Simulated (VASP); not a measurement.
# HfMg3 in VASP: a series of runs, part 2 of 2

VASP 6.6.1. The steps go on from the part before.

### Step 5. Single point, PBE (atoms moved at random and the cell strained at random)

INCAR

```
SYSTEM = HfMg3
PREC = Accurate
ENCUT = 520
EDIFF = 1E-7
ISMEAR = 0
SIGMA = 0.05
LREAL = .False.
LASPH = .True.
NELM = 60
ALGO = Fast
ISIF = 2
LWAVE = .False.
LCHARG = .True.
GGA = PE
LELF = .True.
LVHAR = .True.
NBANDS = 16
```

KPOINTS

```
regular mesh
0
Gamma
  8 8 8
  0 0 0
```

POSCAR

```
HfMg3
1.0
    4.4102861512      0.0422008819     -0.0558870950
    0.0422008819      4.4120671348     -0.0020098701
   -0.0558870950     -0.0020098701      4.4703407066
Hf Mg
1 3
Direct
    0.0012018940     -0.0095994311     -0.0026214405
   -0.0104105617      0.5025271715      0.5077780606
    0.5043704314      0.5077211840     -0.0055794628
    0.5048382363     -0.0006489244      0.5004228427
```

Potentials or basis: VASP PAW PBE potentials, release 64 (Hf_pv, Mg).

Run with:

```console
cat potpaw_PBE.64/Hf_pv/POTCAR potpaw_PBE.64/Mg/POTCAR > POTCAR
mpirun -np 1 vasp_std > vasp.out
```

OUTCAR:

```text
SYSTEM = HfMg3
   PREC = Accurate
   ENCUT = 520
   EDIFF = 1E-7
   ISMEAR = 0
   LREAL = .False.
   LASPH = .True.
   NELM = 60
   ISIF = 2
   GGA = PE

 ion  position               nearest neighbor table
   1  0.001  0.990  0.997-   3 3.05   2 3.07   4 3.08   3 3.08   4 3.12   3 3.13   2 3.14   2 3.15
                             4 3.18   4 3.18   2 3.21   3 3.21
   2  0.990  0.503  0.508-   4 3.03   1 3.07   3 3.09   3 3.10   3 3.11   4 3.11   1 3.14   1 3.15
                             4 3.15   4 3.19   1 3.21   3 3.27
   3  0.504  0.508  0.994-   1 3.05   1 3.08   2 3.09   4 3.10   2 3.10   2 3.11   4 3.13   1 3.13
                             4 3.15   4 3.19   1 3.21   2 3.27
   4  0.505  0.999  0.500-   2 3.03   1 3.08   3 3.10   2 3.11   1 3.12   3 3.13   3 3.15   2 3.15
                             1 3.18   1 3.18   3 3.19   2 3.19

  LATTYP: Found a triclinic cell.
 ALAT       =     6.3588832485
 B/A-ratio  =     0.7030622066
 C/A-ratio  =     0.6938748895
 COS(alpha) =     0.0010245910
 COS(beta)  =     0.0139941156
 COS(gamma) =     0.7205233997

  Lattice vectors:

 A1 = (   4.4661732462,   0.0442107520,  -4.5262278016)
 A2 = (   0.0558870950,   0.0020098701,  -4.4703407066)
 A3 = (   0.0422008819,   4.4120671348,  -0.0020098701)

Analysis of symmetry for initial positions (statically):
=====================================================================
 Subroutine PRICEL returns:
 Original cell was already a primitive cell.

 Routine SETGRP: Setting up the symmetry group for a
 triclinic supercell.

 Subroutine GETGRP returns: Found  1 space group operations
 (whereof  1 operations were pure point group operations)
 out of a pool of  2 trial point group operations.

The static configuration has the point symmetry C_1 .

Analysis of symmetry for dynamics (positions and initial velocities):
=====================================================================
 Subroutine PRICEL returns:
 Original cell was already a primitive cell.

 Routine SETGRP: Setting up the symmetry group for a
 triclinic supercell.

 Subroutine GETGRP returns: Found  1 space group operations
 (whereof  1 operations were pure point group operations)
 out of a pool of  2 trial point group operations.

The dynamic configuration has the point symmetry C_1 .

 Subroutine INISYM returns: Found  1 space group operations
 (whereof  1 operations are pure point group operations),
 and found     1 'primitive' translations

----------------------------------------------------------------------------------------

                                     Primitive cell

  volume of cell :      86.9643

  direct lattice vectors                    reciprocal lattice vectors
     4.410286151  0.042200882 -0.055887095     0.226799320 -0.002168017  0.002834414
     0.042200882  4.412067135 -0.002009870    -0.002168017  0.226671900  0.000074808
    -0.055887095 -0.002009870  4.470340707     0.002834414  0.000074808  0.223732065

  length of vectors
     4.410842121  4.412269411  4.470690488     0.226827392  0.226682281  0.223750031

  position of ions in fractional coordinates (direct lattice)
     0.001201894  0.990400569  0.997378559
     0.989589438  0.502527171  0.507778061
     0.504370431  0.507721184  0.994420537
     0.504838236  0.999351076  0.500422843

  ion indices of the primitive-cell ions
   primitive index   ion index
                 1           1
                 2           2
                 3           3
                 4           4
[... 28 lines left out ...]
            Coordinates               Weight
  0.000000  0.000000  0.000000      1.000000
  0.125000 -0.000000  0.000000      2.000000
  0.250000 -0.000000  0.000000      2.000000
  0.375000 -0.000000  0.000000      2.000000
  0.500000 -0.000000  0.000000      1.000000
  0.000000  0.125000  0.000000      2.000000
[... 16 lines left out ...]
  0.125000  0.375000  0.000000      2.000000
  0.250000  0.375000  0.000000      2.000000
 [... further k-points ...]
   k-points           NKPTS =    260   k-points in BZ     NKDIM =    260   number of bands    NBANDS=     16
   number of dos      NEDOS =    301   number of ions     NIONS =      4
   total plane-waves  NPLWV =  46656
   dimension x,y,z NGX =    36 NGY =   36 NGZ =   36
   dimension x,y,z NGXF=    72 NGYF=   72 NGZF=   72
   ions per type =               1   3
   NGX,Y,Z   is equivalent  to a cutoff of  13.57, 13.56, 13.39 a.u.
   NGXF,Y,Z  is equivalent  to a cutoff of  27.14, 27.13, 26.77 a.u.
 SYSTEM =  HfMg3
   PREC   = accura    normal or accurate (medium, high low for compatibility)
   ISTART =      0    job   : 0-new  1-cont  2-samecut
   ICHARG =      2    charge: 1-file 2-atom 10-const
   ISPIN  =      1    spin polarized calculation?
   LNONCOLLINEAR =      F non collinear calculations
   LSORBIT =      F    spin-orbit coupling
   LASPH  =      T    aspherical Exc in radial PAW
   ENCUT  =  520.0 eV  38.22 Ry    6.18 a.u.   8.20  8.20  8.31*2*pi/ulx,y,z
   NELM   =     60;   NELMIN=  2; NELMDL= -5     # of ELM steps
   EDIFF  = 0.1E-06   stopping-criterion for ELM
   LREAL  =      F    real-space projection
   EDIFFG = 0.1E-05   stopping-criterion for IOM
   NSW    =      0    number of steps for IOM
   IBRION =     -1    ionic relax: 0-MD 1-quasi-New 2-CG
   NFREE  =      0    steps in history (QN), initial steepest desc. (CG)
   ISIF   =      2    stress and relaxation
   ISYM   =      2    0-nonsym 1-usesym 2-fastsym
   POTIM  = 0.5000    time-step for ionic-motion
   TEBEG  =    0.0;   TEEND  =   0.0 temperature during run
   PSTRESS=    0.0 pullay stress
   NELECT =      16.0000    total number of electrons
   NUPDOWN=      -1.0000    fix difference up-down
   EMIN   =  10.00;   EMAX   =-10.00  energy-range for DOS
   EFERMI =   0.00;   METHOD = LEGACY
   ISMEAR =     0;   SIGMA  =   0.05  broadening in eV -4-tet -1-fermi 0-gaus
   EFERMI_NEDOS =   21; number of points for ismear=-14 and -15
   IALGO  =     68    algorithm
   IMIX   =      4    mixing-type and parameters
     AMIX     =   0.40;   BMIX     =  1.00
     AMIX_MAG =   1.60;   BMIX_MAG =  1.00
  volume/ion in A,a.u.               =      21.74       146.72
  Fermi-wavevector in a.u.,A,eV,Ry     =   0.931110  1.759544 11.795797  0.866967
  Thomas-Fermi vector in A             =   2.057569
   LORBIT       =      0    0 simple, 1 ext, 2 COOP (PROOUT), +10 PAW based schemes
   GGA     = PE    functional components
   LHFCALC =     F    Hartree Fock is set to
   AEXX    =    0.0000 exact exchange contribution
   IVDW    =     0    specifies the selected vdW correction
   LEPSILON=     F    determine dielectric tensor
   LRPA    =     F    only Hartree local field effects (RPA)
 non-spin polarized calculation
 RMM-DIIS sequential band-by-band and
 Gauss-broadening in eV      SIGMA  =   0.05
  energy-cutoff  :      520.00
  volume of cell :       86.96
 maximum number of plane-waves:      2361
 NGX is ok and might be reduce to    36
   NGX = 17   NGY = 17   NGZ = 17

 number of electron      16.0000000 magnetization

 Free energy of the ion-electron system (eV)
  ---------------------------------------------------
  ext. energy  EPLUGINS =         0.00000000
  ---------------------------------------------------
  free energy    TOTEN  =       -13.84009935 eV

  energy without entropy =      -13.83661479  energy(sigma->0) =      -13.83835707

 E-fermi :   3.0642     XC(G=0):  -9.3896

 val. band max:        3.0598366775   @ k =   0.1250   0.2500   0.0000
 cond. band min:       3.0721301138   @ k =  -0.2500  -0.1250   0.1250
 fundamental gap:      0.0122934363
 Fermi energy:         3.0642486196

 k-point     1 :       0.0000    0.0000    0.0000
  band No.  band energies     occupation
      1     -27.9586      2.00000
      2     -27.9520      2.00000
      3     -27.9470      2.00000
      4      -3.7956      2.00000
      5       1.8545      2.00000
      6       1.9103      2.00000
[... 433 lines left out ...]
      3     -27.9496      2.00000
      4      -2.1381      2.00000
      5      -0.2192      2.00000
      6       1.3899      2.00000
[... 8 lines left out ...]
     15       7.9660      0.00000
     16       9.4751      0.00000

 [... further k-points ...]
[... 5 lines left out ...]
  --------------------------------------------------------------------------------------
  -------------------------------------------------------------------------------------
  Total        0.1329552      0.0953904      0.1681276     -0.5545301      0.0608842      0.6942922
  in kB        2.4494866      1.7574147      3.0974818    -10.2163277      1.1216928     12.7912193
  external PRESSURE =       2.4347944 kB  Pullay stress =       0.0000000 kB

 VOLUME and BASIS-vectors are now :
 -----------------------------------------------------------------------------
  energy-cutoff  :      520.00
  volume of cell :       86.96
      direct lattice vectors                 reciprocal lattice vectors
     4.410286151  0.042200882 -0.055887095     0.226799320 -0.002168017  0.002834414
     0.042200882  4.412067135 -0.002009870    -0.002168017  0.226671900  0.000074808
    -0.055887095 -0.002009870  4.470340707     0.002834414  0.000074808  0.223732065

 POSITION                                       TOTAL-FORCE (eV/Angst)
 -----------------------------------------------------------------------------------
     -0.00864      4.36776      4.45656         0.023221      0.402149      0.168470
      4.35720      2.25792      2.21363         0.225617     -0.171433     -0.212653
      2.19027      2.25939      4.41619        -0.095185     -0.278927      0.119788
      2.24069      4.42950      2.20684        -0.153654      0.048212     -0.075606
 -----------------------------------------------------------------------------------
    total drift:                                0.000007     -0.000048     -0.000079

  FREE ENERGIE OF THE ION-ELECTRON SYSTEM (eV)
  ---------------------------------------------------
  free  energy   TOTEN  =       -13.8400993511 eV

  energy  without entropy=      -13.8366147913  energy(sigma->0) =      -13.83835707
```

OSZICAR:

```text
N       E                     dE             d eps       ncg     rms          rms(c)
DAV:   1     0.232633790428E+02    0.23263E+02   -0.69501E+03  8736   0.811E+02
DAV:   2    -0.131655970961E+02   -0.36429E+02   -0.34330E+02 11280   0.153E+02
DAV:   3    -0.144653433120E+02   -0.12997E+01   -0.12803E+01 10632   0.191E+01
DAV:   4    -0.144801738345E+02   -0.14831E-01   -0.14824E-01 10136   0.254E+00
DAV:   5    -0.144803912142E+02   -0.21738E-03   -0.21735E-03 10808   0.284E-01    0.323E+01
RMM:   6    -0.139183959790E+02    0.56200E+00   -0.88704E-01  9949   0.398E+00    0.195E+01
RMM:   7    -0.138734132548E+02    0.44983E-01   -0.74423E-01 10155   0.415E+00    0.294E+00
RMM:   8    -0.138411575205E+02    0.32256E-01   -0.63746E-02  9137   0.149E+00    0.720E-01
RMM:   9    -0.138407052962E+02    0.45222E-03   -0.69626E-03 11580   0.521E-01    0.251E-01
RMM:  10    -0.138400722245E+02    0.63307E-03   -0.18071E-03 10014   0.222E-01    0.688E-02
RMM:  11    -0.138401021011E+02   -0.29877E-04   -0.36474E-04 11523   0.102E-01    0.600E-02
RMM:  12    -0.138400991099E+02    0.29913E-05   -0.98907E-05 10669   0.421E-02    0.348E-02
RMM:  13    -0.138400989030E+02    0.20688E-06   -0.21922E-05 11525   0.224E-02    0.130E-02
RMM:  14    -0.138400991520E+02   -0.24902E-06   -0.40803E-06 13005   0.845E-03    0.553E-03
RMM:  15    -0.138400986879E+02    0.46408E-06   -0.34618E-07  9707   0.222E-03    0.197E-02
RMM:  16    -0.138400992554E+02   -0.56751E-06   -0.14896E-07  7945   0.184E-03    0.524E-03
RMM:  17    -0.138400993511E+02   -0.95669E-07   -0.11901E-07  7427   0.161E-03
   1 F= -.13840099E+02 E0= -.13838357E+02  d E =-.348456E-02
```

Wall time 4.9 min (1 thread of Intel Xeon Platinum 8124M at 3.00GHz (Skylake/Cascade Lake), shared host); peak memory 0.5 GiB.

What came out:

- Free energy: -13.8401 eV
- Pressure: 0.2 GPa
- Largest force: 0.437 eV/Å
- Band gap on the k mesh: zero (band 8 reaches 3.72 eV, above the bottom of band 9 at 2.22 eV)

Forces in eV/Å, atoms in the order of the input:
```
Hf   0.023  0.402  0.168
Mg   0.226 -0.171 -0.213
Mg  -0.095 -0.279  0.120
Mg  -0.154  0.048 -0.076
```

Caveat: the cell differs from its parent crystal (atoms moved at random and the cell strained at random); spin-orbit coupling is left out, which moves the levels of the heavy elements.

### Step 6. The runs side by side

| cell | further INCAR settings | gap on the mesh (eV) | pressure (GPa) | largest force (eV/Å) |
| --- | --- | --- | --- | --- |
| a = 4.480, b = 4.435, c = 4.435 Å, 4 atoms | ALGO = Fast; EDIFF = 1e-07; NBANDS = 16 | none | -0.7 | - |
| a = 4.435 Å, 4 atoms | ALGO = Fast; EDIFF = 1e-06; NBANDS = 16 | none | 0.0 | 0.53 |
| a = 4.371, b = 4.337, c = 4.510 Å, angles 88.5, 90.1, 89.8°, 4 atoms | ALGO = Fast; EDIFF = 1e-06; NBANDS = 16 | none | 1.3 | 0.42 |
| a = 4.411, b = 4.412, c = 4.471 Å, angles 90.1, 91.4, 88.9°, 4 atoms | ALGO = Fast; EDIFF = 1e-07; NBANDS = 16 | none | 0.2 | 0.44 |

Alike in all rows: task single point; level PBE; potentials or basis VASP PAW PBE potentials, release 64 (Hf_pv, Mg); no spin polarisation; k mesh 8 × 8 × 8; cutoff (eV) 520; smearing gaussian 0.05 eV.

Caveats: spin-orbit coupling is left out, which moves the levels of the heavy elements.

Total energies depend on the potentials used, so only differences within one code and one set of settings carry meaning.
